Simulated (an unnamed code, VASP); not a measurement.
# Two plane-wave programs on Ta3N

INCAR

```
SYSTEM = Ta3N
PREC = Accurate
ENCUT = 520
EDIFF = 1E-6
ISMEAR = 0
SIGMA = 0.15
LREAL = .False.
LASPH = .True.
NELM = 80
ALGO = Normal
ISIF = 2
LWAVE = .False.
LCHARG = .True.
GGA = PS
LELF = .True.
LVHAR = .True.
NBANDS = 27
```

Contents of KPOINTS:

```
Automatic mesh
0
Gamma
  24 24 8
  0 0 0
```

POSCAR

```
Ta3N
1.0
    2.8235829299      0.0000000000      0.0000000000
   -1.4117914649      2.4452945469      0.0000000000
    0.0000000000      0.0000000000      8.4127774968
Ta N
3 1
Direct
    0.0000000000      0.0000000000      0.5000000000
    0.3333333333      0.6666666667      0.1725859860
    0.6666666667      0.3333333333      0.8274140140
    0.0000000000      0.0000000000      0.0000000000
```

Input for the unnamed code:

```yaml
crystal:
  lattice:
    - [2.8235829299, 0.0, 0.0]
    - [-1.4117914649, 2.4452945469, 0.0]
    - [0.0, 0.0, 8.4127774968]
  atoms:
    - { symbol: Ta, position: [0.0, 0.0, 0.5] }
    - { symbol: Ta, position: [0.3333333333, 0.6666666667, 0.172585986] }
    - { symbol: Ta, position: [0.6666666667, 0.3333333333, 0.827414014] }
    - { symbol: "N", position: [0.0, 0.0, 0.0] }
basis:
  ecutwfc: 420
kpoints:
  mp_grid: { grid: [24, 24, 8] }
hamiltonian:
  xc: pbesol
scf:
  occupations: { method: gaussian, width: 0.15 }
output:
  forces: true
  stress: true
  eigenvalues: true
```

Alike in both runs: task single point; functional PBEsol; k mesh 24 × 24 × 8; occupations gaussian, width 0.15 eV; no spin polarisation.

|  | VASP | unnamed code |
| --- | --- | --- |
| version | VASP 6.6.1 | unnamed code |
| potentials or method | VASP PAW PBE potentials, release 64 (Ta_pv, N) | scalar-relativistic, plane waves, PAW |
| plane-wave cutoff (eV) | 520 | 420 |
| valence electrons in the cell | 38 | 44 |

```tsv
	VASP	unnamed code	unnamed code less VASP
gap on the k mesh at the Fermi level (eV)	none	none	-
pressure (GPa)	3.5	3.0	-0.46
traceless stress, the component that is largest in VASP (GPa)	-24.76	-24.80	-0.045
rms of the force components (eV/Å)	0.151	0.129	-0.0218
```

VASP's potentials were made for PBE, not for PBEsol. Atom by atom the forces differ by 0.022 eV/Å (rms over components). A gap of «none» marks a metal or a gap that the smearing closes. The functional is the same, so the differences come from potentials, cutoffs and numerics. VASP's potentials hold 38 valence electrons a cell and the unnamed code's 44, so a difference there can come from the potentials and not from the codes.

Neither program's run includes spin-orbit coupling.

Cost of the runs:

- unnamed code: 32 s of wall time on 1 thread of an Arm Neoverse V2, started by `dft run input.yaml --threads 1 --pin off --max-ram 2560MiB --backend cpu --events-out ev --progress --plain --runs-dir out`.

Each run was timed once on a shared host, so it is rough. A time includes anything else that the run computed. The unnamed code was a development build. These times show the scale of the cost.
